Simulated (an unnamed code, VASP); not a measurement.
CdS: VASP beside the unnamed code

```
Cd S
1.0
     0.00000    2.91000    2.91000
     2.91000    0.00000    2.91000
     2.91000    2.91000    0.00000
Cd S
1 1
Direct
  0.00000 0.00000 0.00000
  0.82290 0.75000 0.75000
```

Change from the starting cell: all S atoms moved -0.300 Å, as atom 2 towards its neighbour atom 2 (S) at 4.115 Å.

Alike in both runs: task single point; functional r2SCAN; k mesh 8 × 8 × 8; occupations gaussian, width 0.05 eV; no spin polarisation.

|  | VASP | unnamed code |
| --- | --- | --- |
| version | VASP 6.6.1 | unnamed code |
| potentials or method | VASP PAW PBE potentials, release 64 (Cd, S) | scalar-relativistic, plane waves, PAW |
| plane-wave cutoff (eV) | 520 | 500 |
| valence electrons in the cell | 18 | 26 |

|  | VASP | unnamed code | unnamed code less VASP |
| --- | --- | --- | --- |
| gap on the k mesh at the Fermi level (eV) | 1.61 | 1.60 | -0.002 |
| least direct gap on the mesh (eV) | 1.61 | 1.60 | -0.002 |
| pressure (GPa) | 4.7 | 4.3 | -0.40 |
| traceless stress, the component that is largest in VASP (GPa) | 5.92 | 5.75 | -0.169 |
| rms of the force components (eV/Å) | 1.223 | 1.198 | -0.0251 |

VASP's potentials were made for PBE, not for r2SCAN. Atom by atom the forces differ by 0.025 eV/Å (rms over components). The functional is the same, so the differences come from potentials, cutoffs and numerics. VASP's potentials hold 18 valence electrons a cell and the unnamed code's 26, so a difference there can come from the potentials and not from the codes.

How long it took:

|  | VASP | unnamed code |
| --- | --- | --- |
| wall time | not given | 39 s |
| run on | 1 core | 1 thread |
| processor | AMD EPYC 9R45 (Zen 5) | Arm Neoverse V1 |
| launch command | `mpirun -np 1 vasp_std > vasp.out` | `dft run input.yaml --threads 1 --pin off --max-ram 2560MiB --backend cpu --events-out ev --progress --plain --runs-dir out` |

Each run was timed once on a host shared with other jobs, which can slow it. A run may also have computed things that aren't shown. The unnamed code was a development build.
